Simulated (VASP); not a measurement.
A run of VASP 6.6.1 is set up as follows.

Contents of INCAR:

```
ALGO     = Normal         # electronic algorithm
EDIFF    = 1E-7           # SCF threshold, eV
EDIFFG   = -0.08          # ionic threshold
ENCUT    = 600            # plane-wave cutoff, eV
GGA      = PE             # functional
GGA_COMPAT= False        
IBRION   = 2              # ionic algorithm
ISIF     = 3              # what is computed and relaxed
ISMEAR   = 0              # smearing method
LASPH    = True           # aspherical terms in the spheres
LCHARG   = False          # write CHGCAR
LMAXMIX  = 6              # l up to which the mixer works
LREAL    = False          # projectors in reciprocal space
LWAVE    = False          # write WAVECAR
NELM     = 200            # most SCF steps
NELMIN   = 4            
NSW      = 36             # ionic steps
PREC     = Accurate       # precision mode
SIGMA    = 0.2            # smearing width, eV
```

File KPOINTS:

```
k-points
0
Gamma
  3 3 3
```

Contents of POSCAR:

```
Ho2Sb2N
1.0
    5.8387297600      0.0000000000      0.0000000000
    0.0000000000      5.8387297600      0.0000000000
    0.0000000000      0.0000000000      7.1103616600
Ho Sb N
4 4 2
Direct
    0.7227403000      0.2772597000      0.0000000000
    0.2772597000      0.7227403000      0.0000000000
    0.2227403000      0.2227403000      0.5000000000
    0.7772597000      0.7772597000      0.5000000000
    0.0000000000      0.0000000000      0.1846667800
    0.5000000000      0.5000000000      0.6846667800
    0.5000000000      0.5000000000      0.3153332200
    0.0000000000      0.0000000000      0.8153332200
    0.0000000000      0.0000000000      0.5000000000
    0.5000000000      0.5000000000      0.0000000000
```

Potentials or basis: VASP PAW PBE potentials, release 64 (Ho_3, Sb, N), 4f in core.

Command:

```bash
$ cat potpaw_PBE.64/Ho_3/POTCAR potpaw_PBE.64/Sb/POTCAR potpaw_PBE.64/N/POTCAR > POTCAR
$ mpirun -np 1 vasp_std > vasp.out
```

Estimate the band gap on the k mesh.

zero (bands 33 and 34 overlap by 1.15 eV).

What does it give for the space group after relaxing (to 0.1 Å)?

P4_2/mnm (No. 136).

Predict the relaxed volume.

35.71 Å³/atom.

The path:
```csv
step,energy change (eV),largest force (eV/Å),pressure (GPa),volume (Å³)
1,0.0000,4.3733,40.72,242.40
2,-2.7644,1.9340,-8.96,528.83
3,-10.6890,2.2483,-1.02,353.56
4,-10.7239,2.2048,-0.29,348.30
5,-10.7328,2.1668,0.31,344.26
6,-11.3822,0.4875,-0.12,352.60
7,-11.4096,0.1070,-0.01,354.78
8,-11.4229,0.1372,0.04,354.79
9,-11.4316,0.1850,0.14,354.76
10,-11.4408,0.0923,-0.07,356.72
11,-11.4426,0.0986,-0.21,358.14
12,-11.4416,0.1213,0.25,355.87
13,-11.4442,0.0059,-0.01,357.12
```

Caveat: the volume moved by over 15 % at a fixed basis, so the end points are rough; spin-orbit coupling is left out, which moves the levels of the heavy elements; the 4f electrons are frozen in the core, so they carry no moment and show no levels; the run has no spin polarisation. With open d or f shells a metallic result of PBE can be an artefact of self-interaction; +U or a hybrid may open a gap.

The PBE cell relaxation behind this (10 atoms in its input) took 11 min of wall time on one MPI rank of Intel Xeon 6975P-C (Granite Rapids). The host was shared with other jobs.
